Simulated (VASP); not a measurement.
Wanted: the native input for a VASP 6.6.1 run.

```yaml
Task: single point
Functional: PBE
Potentials_or_basis: VASP PAW PBE potentials, release 64 (Cr_pv)
Cutoff: 520 eV
k_mesh: 11 × 11 × 11
Occupations: fermi-dirac, width 0.05 eV
Spin: no spin polarisation
Dipole_correction: no
Further_INCAR_settings: ALGO = Normal; EDIFF = 1e-07; NBANDS = 19
```

The structure of Cr lies in POSCAR:

```
Cr
1.0
    3.0647357691      0.0000000000      0.0000000000
    0.0000000000      3.0647357691      0.0000000000
    0.0000000000      0.0000000000      3.0647357691
Cr
2
Direct
    0.0000000000      0.0000000000      0.0000000000
    0.5000000000      0.5000000000      0.5000000000
```

One way to write it, as run:

INCAR

```
PREC     = Accurate       # precision mode
ENCUT    = 520            # plane-wave cutoff, eV
EDIFF    = 1E-7           # SCF threshold, eV
ISMEAR   = -1             # smearing method
SIGMA    = 0.05           # smearing width, eV
LREAL    = False          # projectors in reciprocal space
LASPH    = True           # aspherical terms in the spheres
NELM     = 60             # most SCF steps
ALGO     = Normal         # electronic algorithm
ISIF     = 2              # what is computed and relaxed
LWAVE    = False          # write WAVECAR
LCHARG   = False          # write CHGCAR
GGA      = PE             # functional
NBANDS   = 19             # bands
```

KPOINTS

```
regular mesh
0
Gamma
  11 11 11
```

Potentials or basis: VASP PAW PBE potentials, release 64 (Cr_pv).

Launch:

```bash
$ cat potpaw_PBE.64/Cr_pv/POTCAR > POTCAR
$ mpirun -np 1 vasp_std > vasp.out
```

Results of the run:

The pressure is -35.4 GPa and the band gap on the k mesh is zero (bands 12 and 13 overlap by 0.66 eV).

Caveat: the cell stands under tension; the run has no spin polarisation.

It took 26 s on 1 thread of Intel(R) Xeon(R) Platinum 8259CL CPU @ 2.50GHz (Skylake/Cascade Lake), on a shared host, peak memory 0.15 GiB.
